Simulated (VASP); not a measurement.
Input of a VASP 6.6.1 run:

INCAR

```
SYSTEM = Si
PREC = Accurate
ENCUT = 520
EDIFF = 1E-7
ISMEAR = -1
SIGMA = 0.05
LREAL = Auto
LASPH = .TRUE.
NELM = 60
ALGO = Normal
ISIF = 2
LWAVE = .FALSE.
LCHARG = .TRUE.
LELF = .TRUE.
LVHAR = .TRUE.
NBANDS = 48
```

File KPOINTS:

```
regular mesh
0
G
  2 2 2
  0 0 0
```

The input POSCAR:

```
Si
1.0
    0.0000000000      5.4300000000      5.4300000000
    5.4300000000      0.0000000000      5.4300000000
    5.4300000000      5.4300000000      0.0000000000
Si
17
Direct
   -0.0094290976     -0.0166850829     -0.1316574586
    0.0950000000      0.0884622468      0.0343554328
    0.0334438306     -0.0974585635      0.4083057090
    0.1354972376      0.1008195212      0.4945580110
    0.1096685083      0.4261510129     -0.1521362799
    0.1642817680      0.5754788214     -0.0131952118
    0.1646316759      0.4453867403      0.3321823204
    0.3007458564      0.5493646409      0.4513167587
    0.4649631676     -0.0263812155     -0.0702486188
    0.5996961326      0.1244290976      0.0103591160
    0.5122928177      0.0111325967      0.3779834254
    0.6438766114      0.0755156538      0.5455524862
    0.5235819521      0.4766574586     -0.1932320442
    0.5622375691      0.5772836096      0.0657182320
    0.6491344383      0.4245119705      0.3520626151
    0.7929650092      0.5839594843      0.4465561694
    0.8522467772      0.6081952118      0.7089871087
```

Potentials or basis: VASP PAW LDA potentials, release 64 (Si).

Launch:

```sh
$ cat potpaw_LDA.64/Si/POTCAR > POTCAR
$ mpirun -np 1 vasp_std > vasp.out
```

Q: What does it give for the band gap on the k mesh?

A: Zero (bands 34 and 35 overlap by 0.34 eV).

Q: What does it give for the pressure?

A: 0.1 GPa.

Q: What does it give for the largest force?

A: 3.011 eV/Å.

Stress tensor (GPa, compression positive):
```
 0.21  0.41  0.00
 0.41  2.07  1.36
 0.00  1.36 -2.03
```

Caveat: the k points lie up to 0.50 Å⁻¹ apart.

Cost: the LDA single point behind this (17 atoms in its input) took 1.9 min on one MPI rank of AMD EPYC 9R45 (Zen 5). The host was shared with other jobs, which can slow a run.
